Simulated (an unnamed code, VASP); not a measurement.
**Two plane-wave programs on AlGa3N4**

File INCAR:

```
SYSTEM = AlGa3N4
  ALGO = Normal
  EDIFF = 1E-6
  ENCUT = 520
  ISIF = 2
  ISMEAR = 0
  LASPH = .True.
  LCHARG = .False.
  LREAL = .False.
  LWAVE = .False.
  NBANDS = 41
  NELM = 60
  PREC = Accurate
  SIGMA = 0.05
```

The input KPOINTS:

```
k-points
0
Gamma
  6 6 6
  0 0 0
```

POSCAR

```
AlGa3N4
1.0
    4.6145014106      0.2878655087      0.2878655087
    0.2878655087      4.6145014106      0.2878655087
    0.2878655087      0.2878655087      4.6145014106
Al Ga N
1 3 4
Direct
    0.0000000000      0.0000000000      0.0000000000
    0.5000000000      0.5000000000      0.0000000000
    0.5000000000      0.0000000000      0.5000000000
    0.0000000000      0.5000000000      0.5000000000
    0.7548078379      0.7548078379      0.2451921621
    0.7548078379      0.2451921621      0.7548078379
    0.2451921621      0.7548078379      0.7548078379
    0.2451921621      0.2451921621      0.2451921621
```

Input for the unnamed code:

```yaml
crystal:
  lattice:
    - [4.6145014106, 0.2878655087, 0.2878655087]
    - [0.2878655087, 4.6145014106, 0.2878655087]
    - [0.2878655087, 0.2878655087, 4.6145014106]
  atoms:
    - { symbol: Al, position: [0.0, 0.0, 0.0] }
    - { symbol: Ga, position: [0.5, 0.5, 0.0] }
    - { symbol: Ga, position: [0.5, 0.0, 0.5] }
    - { symbol: Ga, position: [0.0, 0.5, 0.5] }
    - { symbol: "N", position: [0.7548078379, 0.7548078379, 0.2451921621] }
    - { symbol: "N", position: [0.7548078379, 0.2451921621, 0.7548078379] }
    - { symbol: "N", position: [0.2451921621, 0.7548078379, 0.7548078379] }
    - { symbol: "N", position: [0.2451921621, 0.2451921621, 0.2451921621] }
basis:
  ecutwfc: 520.0
kpoints:
  mp_grid: { grid: [6, 6, 6] }
hamiltonian:
  xc: lda
  pseudopotentials: { kind: paw, paw: { folder: soft_1 } }
scf:
  occupations: { method: gaussian, width: 0.05 }
output:
  forces: true
  stress: true
  eigenvalues: true
  write_density: true
  write_potential: true
  elf: true
  volumetric_format: npy
```

Alike in both runs: task single point; functional LDA; k mesh 6 × 6 × 6; occupations gaussian, width 0.05 eV; no spin polarisation.

|  | VASP | unnamed code |
| --- | --- | --- |
| version | VASP 6.6.1 | unnamed code |
| potentials or method | VASP PAW LDA potentials, release 64 (Al, Ga_d, N), cutoff 520 eV | scalar-relativistic, plane waves, PAW |
| valence electrons in the cell | 62 | 62 |

The unnamed code gave:

| Quantity | Value |
| --- | --- |
| gap on the k mesh at the Fermi level (eV) | 0.67 |
| least direct gap on the mesh (eV) | 0.67 |
| pressure (GPa) | -11.5 |
| traceless stress, the component that is largest in VASP (GPa) | -15.46 |
| rms of the force components (eV/Å) | 0.128 |

Which values does VASP return?

gap on the k mesh at the Fermi level (eV): 0.66; least direct gap on the mesh (eV): 0.66; pressure (GPa): -10.8; traceless stress, the component that is largest in VASP (GPa): -15.73; rms of the force components (eV/Å): 0.102.

LDA's correlation is that of Perdew and Zunger in VASP and of Perdew and Wang (1992) in the unnamed code. Atom by atom the forces differ by 0.032 eV/Å (rms over components).

Cost of the runs:

- unnamed code: 9.6 s of wall time on 2 threads of an Arm Neoverse V2, started by `dft run input.yaml --threads 2 --pin off --max-ram 4096MiB --backend cpu --events-out ev --progress --plain --runs-dir out`.

Each run was timed once on a shared host, so it is rough. A run may also have computed things that aren't shown. The unnamed code was a development build.
